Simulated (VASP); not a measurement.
# C (C2/m) in VASP: notebook

C is run at these levels: PBE+D3(BJ); tasks: single point.

Program: VASP 6.6.1. These are calculated values, not measurements. Logs are shortened: lines on timing, memory, paths and dates and some standing lists are left out, and cuts for length are marked.

**1. The cell of the first run**

The structure is monoclinic, space group C2/m (No. 12). The conventional cell has a = 4.269 Å, b = 2.465 Å, c = 3.650 Å, α = 90.00°, β = 112.95°, γ = 90.00°. C (site symmetry m) has 3 C at 1.39 to 1.44 Å within 1.9 Å.

**2. Single point, PBE+D3(BJ) (atoms displaced along a vibrational mode)**

File INCAR:

```
PREC = Accurate
ENCUT = 520
EDIFF = 1E-6
ISMEAR = 0
SIGMA = 0.05
LREAL = False
LASPH = True
NELM = 80
ALGO = Normal
ISIF = 2
LWAVE = False
LCHARG = False
GGA = PE
IVDW = 12
NBANDS = 11
```

File KPOINTS:

```
Automatic mesh
0
Gamma
  15 15 15
```

File POSCAR:

```
C
1.0
    1.2324809262      0.7115731945      3.3609366220
   -1.2324809262      0.7115731945      3.3609366220
    0.0000000000     -1.4231463891      3.3609366220
C
2
Direct
    0.1630822759      0.1630822759      0.1736223019
    0.8369177241      0.8369177241      0.8263776981
```

Potentials or basis: VASP PAW PBE potentials, release 64 (C).

Command:

```sh
cat potpaw_PBE.64/C/POTCAR > POTCAR
mpirun -np 1 vasp_std > vasp.out
```

OUTCAR:

```text
PREC = Accurate
   ENCUT = 520
   EDIFF = 1E-6
   ISMEAR = 0
   LREAL = False
   LASPH = True
   NELM = 80
   ISIF = 2
   GGA = PE
   IVDW = 12
 IVDW          = 12

 ion  position               nearest neighbor table
   1  0.163  0.163  0.174-   2 1.39   2 1.44   2 1.44
   2  0.837  0.837  0.826-   1 1.39   1 1.44   1 1.44

  LATTYP: Found a trigonal (rhomboedric) cell.
 ALAT       =     3.6498274783
 COS(alpha) =     0.7719417768

  Lattice vectors:

 A1 = (   1.2324809262,   0.7115731945,   3.3609366220)
 A2 = (  -1.2324809262,   0.7115731945,   3.3609366220)
 A3 = (   0.0000000000,  -1.4231463891,   3.3609366220)

Analysis of symmetry for initial positions (statically):
=====================================================================
 Subroutine PRICEL returns:
 Original cell was already a primitive cell.

 Routine SETGRP: Setting up the symmetry group for a
 trigonal (rhombohedral) supercell.

 Subroutine GETGRP returns: Found  4 space group operations
 (whereof  4 operations were pure point group operations)
 out of a pool of 12 trial point group operations.

The static configuration has the point symmetry C_2h.

Analysis of symmetry for dynamics (positions and initial velocities):
=====================================================================
 Subroutine PRICEL returns:
 Original cell was already a primitive cell.

 Routine SETGRP: Setting up the symmetry group for a
 trigonal (rhombohedral) supercell.

 Subroutine GETGRP returns: Found  4 space group operations
 (whereof  4 operations were pure point group operations)
 out of a pool of 12 trial point group operations.

The dynamic configuration has the point symmetry C_2h.

 Subroutine INISYM returns: Found  4 space group operations
 (whereof  4 operations are pure point group operations),
 and found     1 'primitive' translations

----------------------------------------------------------------------------------------

                                     Primitive cell

  volume of cell :      17.6853

  direct lattice vectors                    reciprocal lattice vectors
     1.232480926  0.711573195  3.360936622     0.405685791  0.234222801  0.099178702
    -1.232480926  0.711573195  3.360936622    -0.405685791  0.234222801  0.099178702
     0.000000000 -1.423146389  3.360936622     0.000000000 -0.468445602  0.099178702

  length of vectors
     3.649827478  3.649827478  3.649827478     0.478829507  0.478829507  0.478829507

  position of ions in fractional coordinates (direct lattice)
     0.163082276  0.163082276  0.173622302
     0.836917724  0.836917724  0.826377698

  ion indices of the primitive-cell ions
   primitive index   ion index
                 1           1
                 2           2

----------------------------------------------------------------------------------------

 KPOINTS: Automatic mesh

Automatic generation of k-mesh.
 Grid dimensions read from file:
 generate k-points for:   15   15   15

 Generating k-lattice:

  Cartesian coordinates                     Fractional coordinates (reciprocal lattice)
     0.027045719  0.015614853  0.006611913     0.066666667  0.000000000  0.000000000
    -0.027045719  0.015614853  0.006611913     0.000000000  0.066666667  0.000000000
     0.000000000 -0.031229707  0.006611913    -0.000000000 -0.000000000  0.066666667

  Length of vectors
     0.031921967  0.031921967  0.031921967

  Shift w.r.t. Gamma in fractional coordinates (k-lattice)
     0.000000000  0.000000000  0.000000000

 Subroutine IBZKPT returns following result:
 ===========================================

 Found    904 irreducible k-points:

 Following reciprocal coordinates:
            Coordinates               Weight
  0.000000  0.000000  0.000000      1.000000
  0.066667  0.000000  0.000000      4.000000
  0.000000  0.000000  0.066667      2.000000
  0.133333  0.000000  0.000000      4.000000
  0.000000  0.000000  0.133333      2.000000
  0.200000  0.000000  0.000000      4.000000
[... 16 lines left out ...]
  0.066667  0.000000  0.200000      4.000000
  0.266667  0.066667 -0.000000      4.000000
 [... further k-points ...]
   k-points           NKPTS =    904   k-points in BZ     NKDIM =    904   number of bands    NBANDS=     11
   number of dos      NEDOS =    301   number of ions     NIONS =      2
   total plane-waves  NPLWV =  21952
   dimension x,y,z NGX =    28 NGY =   28 NGZ =   28
   dimension x,y,z NGXF=    56 NGYF=   56 NGZF=   56
   ions per type =               2
   NGX,Y,Z   is equivalent  to a cutoff of  12.75, 12.75, 12.75 a.u.
   NGXF,Y,Z  is equivalent  to a cutoff of  25.51, 25.51, 25.51 a.u.
 SYSTEM =  unknown system
   PREC   = accura    normal or accurate (medium, high low for compatibility)
   ISTART =      0    job   : 0-new  1-cont  2-samecut
   ICHARG =      2    charge: 1-file 2-atom 10-const
   ISPIN  =      1    spin polarized calculation?
   LNONCOLLINEAR =      F non collinear calculations
   LSORBIT =      F    spin-orbit coupling
   LASPH  =      T    aspherical Exc in radial PAW
   ENCUT  =  520.0 eV  38.22 Ry    6.18 a.u.   6.79  6.79  6.79*2*pi/ulx,y,z
   NELM   =     80;   NELMIN=  2; NELMDL= -5     # of ELM steps
   EDIFF  = 0.1E-05   stopping-criterion for ELM
   LREAL  =      F    real-space projection
   EDIFFG = 0.1E-04   stopping-criterion for IOM
   NSW    =      0    number of steps for IOM
   IBRION =     -1    ionic relax: 0-MD 1-quasi-New 2-CG
   NFREE  =      0    steps in history (QN), initial steepest desc. (CG)
   ISIF   =      2    stress and relaxation
   ISYM   =      2    0-nonsym 1-usesym 2-fastsym
   POTIM  = 0.5000    time-step for ionic-motion
   TEBEG  =    0.0;   TEEND  =   0.0 temperature during run
   PSTRESS=    0.0 pullay stress
   NELECT =       8.0000    total number of electrons
   NUPDOWN=      -1.0000    fix difference up-down
   EMIN   =  10.00;   EMAX   =-10.00  energy-range for DOS
   EFERMI =   0.00;   METHOD = LEGACY
   ISMEAR =     0;   SIGMA  =   0.05  broadening in eV -4-tet -1-fermi 0-gaus
   EFERMI_NEDOS =   21; number of points for ismear=-14 and -15
   IALGO  =     38    algorithm
   IMIX   =      4    mixing-type and parameters
     AMIX     =   0.40;   BMIX     =  1.00
     AMIX_MAG =   1.60;   BMIX_MAG =  1.00
  volume/ion in A,a.u.               =       8.84        59.67
  Fermi-wavevector in a.u.,A,eV,Ry     =   1.256708  2.374834 21.487884  1.579315
  Thomas-Fermi vector in A             =   2.390403
   LORBIT       =      0    0 simple, 1 ext, 2 COOP (PROOUT), +10 PAW based schemes
   GGA     = PE    functional components
   LHFCALC =     F    Hartree Fock is set to
   AEXX    =    0.0000 exact exchange contribution
   IVDW    =    12    specifies the selected vdW correction
   LEPSILON=     F    determine dielectric tensor
   LRPA    =     F    only Hartree local field effects (RPA)
 non-spin polarized calculation
 Gauss-broadening in eV      SIGMA  =   0.05
  energy-cutoff  :      520.00
  volume of cell :       17.69
 maximum number of plane-waves:       490
   NGX = 13   NGY = 13   NGZ = 13

 number of electron       8.0000000 magnetization

 Free energy of the ion-electron system (eV)
  ---------------------------------------------------
  ext. energy  EPLUGINS =         0.00000000
  ---------------------------------------------------
  free energy    TOTEN  =       -18.39831583 eV

  energy without entropy =      -18.39831558  energy(sigma->0) =      -18.39831570

 E-fermi :   4.6504     XC(G=0): -10.3111

 val. band max:        4.5396914177   @ k =  -0.3333   0.3333   0.0000
 cond. band min:       4.7610389105   @ k =  -0.3333   0.3333   0.0000
 fundamental gap:      0.2213474928
 Fermi energy:         4.6503722214

 k-point     1 :       0.0000    0.0000    0.0000
  band No.  band energies     occupation
      1     -14.9902      2.00000
      2      -1.8982      2.00000
      3       1.2184      2.00000
      4       2.1174      2.00000
      5       8.9335      0.00000
      6      12.4466      0.00000
      7      13.6156      0.00000
      8      16.0291      0.00000
      9      17.3227      0.00000
     10      27.3897      0.00000
     11      30.2730      0.00000

 k-point     2 :       0.0667    0.0000    0.0000
  band No.  band energies     occupation
      1     -14.8827      2.00000
      2      -1.7902      2.00000
      3       0.9524      2.00000
      4       1.7323      2.00000
      5       9.0848      0.00000
      6      12.5960      0.00000
      7      14.0013      0.00000
      8      15.6617      0.00000
      9      17.4985      0.00000
     10      27.7280      0.00000
     11      29.3722      0.00000

 k-point     3 :       0.0000    0.0000    0.0667
  band No.  band energies     occupation
      1     -14.8832      2.00000
      2      -1.7880      2.00000
      3       0.8266      2.00000
      4       1.8673      2.00000
      5       9.0868      0.00000
      6      12.9258      0.00000
      7      13.6096      0.00000
      8      15.6386      0.00000
      9      17.5389      0.00000
     10      27.7432      0.00000
     11      29.5960      0.00000

 k-point     4 :       0.1333    0.0000    0.0000
  band No.  band energies     occupation
      1     -14.5608      2.00000
      2      -1.4679      2.00000
      3       0.0917      2.00000
      4       0.8928      2.00000
      5       9.5388      0.00000
      6      12.8046      0.00000
      7      14.6509      0.00000
      8      15.1324      0.00000
      9      18.0782      0.00000
     10      27.2694      0.00000
     11      28.6851      0.00000

 k-point     5 :       0.0000    0.0000    0.1333
  band No.  band energies     occupation
      1     -14.5631      2.00000
      2      -1.4583      2.00000
      3      -0.2298      2.00000
      4       1.2452      2.00000
      5       9.5446      0.00000
      6      13.5104      0.00000
      7      14.2273      0.00000
      8      14.5780      0.00000
      9      18.1966      0.00000
     10      27.5585      0.00000
     11      28.7241      0.00000
[... 211 lines left out ...]
 k-point    21 :       0.2000    0.0667    0.0000
  band No.  band energies     occupation
      1     -14.2307      2.00000
      2      -1.2371      2.00000
      3      -0.8442      2.00000
      4       0.3822      2.00000
      5      10.2022      0.00000
      6      13.3789      0.00000
      7      13.7399      0.00000
      8      15.3741      0.00000
      9      18.9148      0.00000
     10      25.6055      0.00000
     11      28.8456      0.00000

 k-point    22 :      -0.2000    0.0000   -0.0667
  band No.  band energies     occupation
      1     -14.2279      2.00000
      2      -1.2482      2.00000
      3      -0.5371      2.00000
      4       0.0592      2.00000
      5      10.1900      0.00000
      6      12.9511      0.00000
      7      13.8179      0.00000
      8      15.9621      0.00000
      9      18.8168      0.00000
     10      25.3741      0.00000
     11      28.8121      0.00000

 k-point    23 :       0.0667    0.0000    0.2000
  band No.  band energies     occupation
      1     -14.2324      2.00000
      2      -1.2292      2.00000
      3      -1.0244      2.00000
      4       0.5863      2.00000
      5      10.2065      0.00000
      6      13.6003      0.00000
      7      13.8712      0.00000
      8      14.8796      0.00000
      9      18.9349      0.00000
     10      25.6579      0.00000
     11      28.9587      0.00000

 k-point    24 :       0.2667    0.0667   -0.0000
  band No.  band energies     occupation
      1     -13.5917      2.00000
      2      -2.3230      2.00000
      3      -0.6244      2.00000
      4      -0.4904      2.00000
      5      11.1291      0.00000
      6      12.2096      0.00000
      7      13.3179      0.00000
      8      17.0682      0.00000
      9      20.1703      0.00000
     10      23.7633      0.00000
     11      27.8228      0.00000

 [... further k-points ...]

------------------------ aborting loop because EDIFF is reached ----------------------------------------

 Edisp (eV)   -0.31204

 E8    (eV) :    -0.0884

  FORCE on cell =-STRESS in cart. coord.  units (eV):
  Direction    XX          YY          ZZ          XY          YZ          ZX
  --------------------------------------------------------------------------------------
  -------------------------------------------------------------------------------------
  Total      -0.21492     0.51087    -0.00461     0.00000    -0.00116     0.00000
  in kB     -19.47056    46.28148    -0.41729     0.00000    -0.10466     0.00000
  external pressure =        8.80 kB  Pullay stress =        0.00 kB

 VOLUME and BASIS-vectors are now :
 -----------------------------------------------------------------------------
  energy-cutoff  :      520.00
  volume of cell :       17.69
      direct lattice vectors                 reciprocal lattice vectors
     1.232480926  0.711573195  3.360936622     0.405685791  0.234222801  0.099178702
    -1.232480926  0.711573195  3.360936622    -0.405685791  0.234222801  0.099178702
     0.000000000 -1.423146389  3.360936622     0.000000000 -0.468445602  0.099178702

 POSITION                                       TOTAL-FORCE (eV/Angst)
 -----------------------------------------------------------------------------------
      0.00000     -0.01500      1.67975         0.000000      1.677776      0.003643
      0.00000      0.01500      8.40306         0.000000     -1.677776     -0.003643
 -----------------------------------------------------------------------------------
    total drift:                               -0.000000      0.000000     -0.000000

  FREE ENERGIE OF THE ION-ELECTRON SYSTEM (eV)
  ---------------------------------------------------
  free  energy   TOTEN  =       -18.7103558703 eV

  energy  without entropy=      -18.7103556204  energy(sigma->0) =      -18.71035575
```

Run time: 2.9 min. Hardware: 1 thread of Intel Xeon Platinum 8488C (Sapphire Rapids), shared host; peak memory 0.26 GiB.

What came out:

- Free energy: -18.7104 eV
- Pressure: 0.9 GPa
- Largest force: 1.678 eV/Å
- Dispersion energy per atom: -0.156 eV

Forces in eV/Å, atoms in the order of the input:
```
C    0.000  1.678  0.004
C    0.000 -1.678 -0.004
```

Stress tensor (GPa, compression positive):
```
-1.95  0.00  0.00
 0.00  4.63 -0.01
 0.00 -0.01 -0.04
```

Caveat: the cell differs from its parent crystal (atoms displaced along a vibrational mode); the stress differs along the axes, from -2 to 5 GPa; forces of over 1 eV/Å act on the atoms, so gaps and moduli don't describe the material at rest.

(Part 1 of 2 ends here.)
